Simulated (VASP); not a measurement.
Crystal: TlSbO2.

```
CELL_PARAMETERS angstrom
1.75812 1.01505 6.47594
-1.75812 1.01505 6.47594
0.00000 -2.03010 6.47594
ATOMIC_POSITIONS crystal
Tl 0.00000 0.00000 0.00000
Sb 0.50000 0.50000 0.50000
O 0.22712 0.22712 0.22712
O 0.77288 0.77288 0.77288
```

Base run:

```yaml
Program: VASP 6.6.1
Functional: r2SCAN
Potentials_or_basis: VASP PAW PBE potentials, release 64 (Tl_d, Sb, O)
Cutoff: 520 eV
k_mesh: 8 × 8 × 8
Occupations: fermi-dirac, width 0.02 eV
Spin: no spin polarisation
```

Its results: band gap on the k mesh zero (bands 15 and 16 overlap by 0.08 eV); pressure -0.6 GPa; largest force 0.051 eV/Å.

Problem. The run is repeated on the same cell with these changes: functional from r2SCAN to PBE; further incar settings from ALGO = Normal; EDIFF = 1e-07; NBANDS = 23 to ALGO = Normal; EDIFF = 1e-06; NBANDS = 23. What comes out?

Solution. Band gap on the k mesh zero (bands 15 and 16 overlap by 0.16 eV); pressure 2.3 GPa; largest force 0.086 eV/Å.

Caveats: spin-orbit coupling is left out, which moves the levels of the heavy elements; the PAW data sets were made with another functional, which shifts forces and pressure a little (at least some runs).

Wall times with 4 atoms in the input: PBE single point, 1.8 min; r2SCAN single point, 9.8 min. They ran on one MPI rank of Intel Xeon 6975P-C (Granite Rapids). Launch command: `mpirun -np 1 vasp_std > vasp.out`. This isn't a like-for-like benchmark. The hosts were shared with other jobs, which can slow a run.
